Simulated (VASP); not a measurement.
Here is a VASP 6.6.1 calculation.

INCAR

```
PREC = Accurate ; ENCUT = 500
EDIFF = 1E-6 ; ISMEAR = 0
SIGMA = 0.03 ; LREAL = F
LASPH = T ; NELM = 120
ALGO = Normal ; ISIF = 2
LWAVE = F ; LCHARG = F
GGA = PE ; NBANDS = 16
GGA_COMPAT = F
```

KPOINTS

```
regular mesh
0
Gamma
  12 12 12
```

File POSCAR:

```
CdS
1.0
    0.0000000000      2.7456619844      2.7456619844
    2.7456619844      0.0000000000      2.7456619844
    2.7456619844      2.7456619844      0.0000000000
Cd S
1 1
Direct
    0.0000000000      0.0000000000      0.0000000000
    0.5000000000      0.5000000000      0.5000000000
```

Potentials or basis: VASP PAW PBE potentials, release 64 (Cd, S).

Run with:

```sh
$ cat potpaw_PBE.64/Cd/POTCAR potpaw_PBE.64/S/POTCAR > POTCAR
$ mpirun -np 1 vasp_std > vasp.out
```

Question: Estimate the pressure.

Answer: 0.5 GPa.

Question: Estimate the band gap on the k mesh.

Answer: 0.25 eV (least direct gap 1.58 eV).

Caveat: semilocal functionals underestimate gaps, and a narrow one can read as zero. A k mesh can miss the band edges.

The PBE single point behind this (2 atoms in its input) took 32 s on one MPI rank of Intel Xeon Platinum 8259CL (Skylake/Cascade Lake). The host was shared, so the time is rough.
